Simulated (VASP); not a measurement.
Write the native input for VASP 6.6.1 that does the following.

- Task: single point
- Functional: revPBE
- Potentials or basis: VASP PAW PBE potentials, release 64 (Pt)
- Cutoff: 500 eV
- k mesh: 15 × 15 × 15
- Occupations: gaussian, width 0.1 eV
- Spin: no spin polarisation
- Dipole correction: no
- Further INCAR settings: ALGO = Normal; EDIFF = 1e-06; NBANDS = 11

The structure of Pt lies in POSCAR:

```
Pt
1.0
    2.7083818991      0.0000000000      0.0000000000
   -1.3541909495      2.3455275278      0.0000000000
    1.3541909495      0.7818425093      2.3255883572
Pt
1
Direct
    0.0000000000      0.0000000000      0.0000000000
```

The input as run:

INCAR

```
SYSTEM = Pt
PREC = Accurate ; ENCUT = 500
EDIFF = 1E-6 ; ISMEAR = 0
SIGMA = 0.1 ; LREAL = .False.
LASPH = .True. ; NELM = 120
ALGO = Normal ; ISIF = 2
LWAVE = .False. ; LCHARG = .False.
GGA = RE ; NBANDS = 11
GGA_COMPAT = .False.
```

KPOINTS

```
regular mesh
0
Gamma
  15 15 15
  0 0 0
```

Potentials or basis: VASP PAW PBE potentials, release 64 (Pt).

Command:

```sh
$ cat potpaw_PBE.64/Pt/POTCAR > POTCAR
$ mpirun -np 1 vasp_std > vasp.out
```

Results of the run:

```yaml
Pressure: 20.0 GPa
Band_gap_on_the_k_mesh: zero (bands 5 and 6 overlap by 2.31 eV)
```

Caveat: the stress differs along the axes, from 13 to 23 GPa; the PAW data sets were made with another functional, which shifts forces and pressure a little; spin-orbit coupling is left out, which moves the levels of the heavy elements.

Wall time 37 s on 1 thread of Intel(R) Xeon(R) Processor (Emerald Rapids), on a shared host, peak memory 0.17 GiB.
